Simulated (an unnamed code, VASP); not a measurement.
# TiPt3 in VASP and in the unnamed code

```
CELL_PARAMETERS angstrom
3.89943 0.00000 0.00000
0.00000 3.89943 0.00000
0.00000 0.00000 3.89943
ATOMIC_POSITIONS crystal
Ti 0.00000 0.00000 0.00000
Pt 0.00000 0.50000 0.50000
Pt 0.50000 0.00000 0.50000
Pt 0.50000 0.50000 0.00000
```

Alike in both runs: functional PBEsol; k mesh 10 × 10 × 10; occupations gaussian, width 0.1 eV; no spin polarisation.

The unnamed code relaxed the structure, and its values are those at the end. VASP's run is a single point on that final structure, the one shown.

```csv
,VASP,unnamed code
version,VASP 6.6.1,unnamed code
potentials or method,"VASP PAW PBE potentials, release 64 (Ti_sv, Pt)","scalar-relativistic, plane waves, PAW"
plane-wave cutoff (eV),520,420
valence electrons in the cell,42,66
```

```tsv
	VASP	unnamed code	unnamed code less VASP
gap on the k mesh at the Fermi level (eV)	none	none	-
pressure (GPa)	-0.3	0.0	+0.27
```

VASP's potentials were made for PBE, not for PBEsol. A gap of «none» marks a metal or a gap that the smearing closes. VASP's potentials hold 42 valence electrons a cell and the unnamed code's 66, so a difference there can come from the potentials and not from the codes.

Spin-orbit coupling is off throughout.

Cost of the runs:

- unnamed code: 45 s of wall time on 1 thread of an Intel Xeon at 2.7 GHz, started by `dft run input.yaml --threads 1 --pin off --max-ram 2560MiB --backend cpu --events-out ev --progress --plain --runs-dir out`.

Each time is that of a single run on a shared host, so it is rough. The unnamed code's time covers its whole relaxation, of 6 steps. The unnamed code was a development build.
